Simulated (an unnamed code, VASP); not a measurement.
# One calculation of TiSe2, two programs

The input INCAR:

```
SYSTEM = TiSe2
ALGO = Normal
EDIFF = 1E-6
ENCUT = 400
GGA = PE
GGA_COMPAT = .FALSE.
ISIF = 2
ISMEAR = 0
LASPH = .TRUE.
LCHARG = .FALSE.
LREAL = .FALSE.
LWAVE = .FALSE.
NBANDS = 19
NELM = 120
NELMDL = -8
PREC = Accurate
SIGMA = 0.02
```

Contents of KPOINTS:

```
k-points
0
G
  11 11 1
  0 0 0
```

File POSCAR:

```
TiSe2
1.0
    3.5360000000      0.0000000000      0.0000000000
   -1.7680000000      3.0622658278      0.0000000000
    0.0000000000      0.0000000000     18.0644416000
Se Ti
2 1
Direct
    0.6790890000      0.3372840000      0.4145830000
    0.3342420000      0.6720990000      0.5848940000
   -0.0028520000     -0.0216690000      0.5014290000
```

Input for the unnamed code:

```yaml
crystal:
  lattice:
    - [3.536, 0.0, 0.0]
    - [-1.768, 3.0622658278, 0.0]
    - [0.0, 0.0, 18.0644416]
  atoms:
    - { symbol: Se, position: [0.679089, 0.337284, 0.414583] }
    - { symbol: Se, position: [0.334242, 0.672099, 0.584894] }
    - { symbol: Ti, position: [-0.002852, -0.021669, 0.501429] }
hamiltonian:
  xc: pbe
  pseudopotentials:
    kind: all_electron
    lapw: { basis_error: 0.0001, muffin_tin_radii: { Ti: 1.196, Se: 1.196 } }
kpoints:
  mp_grid: { grid: [11, 11, 1] }
scf:
  occupations: { method: gaussian, width: 0.02 }
  convergence: { dr2_threshold: 1.0e-09 }
output:
  eigenvalues: true
  forces: true
```

Alike in both runs: task single point; functional PBE; k mesh 11 × 11 × 1; occupations gaussian, width 0.02 eV; no spin polarisation.

|  | VASP | unnamed code |
| --- | --- | --- |
| version | VASP 6.6.1 | unnamed code |
| potentials or method | VASP PAW PBE potentials, release 64 (Se, Ti_sv), cutoff 400 eV | all-electron LAPW, scalar-relativistic |

VASP gave:

- gap on the k mesh at the Fermi level (eV): none
- rms of the force components (eV/Å): 0.212

Which values does the unnamed code return?

gap on the k mesh at the Fermi level (eV): none; rms of the force components (eV/Å): 0.205.

Atom by atom the forces differ by 0.012 eV/Å (rms over components). A gap of «none» marks a metal or a gap that the smearing closes. The unnamed code ran all-electron here, and VASP with PAW potentials.

Run times:

- unnamed code: 117 s of wall time on 4 threads of an Arm Neoverse V2, started by `dft run input.yaml --threads 4 --pin off --max-ram 10240MiB --backend cpu --events-out ev --progress --plain --runs-dir out`.

Each run was timed once on a host shared with other jobs, which can slow it. A time includes anything else that the run computed. The unnamed code was a development build. These times show the scale of the cost.
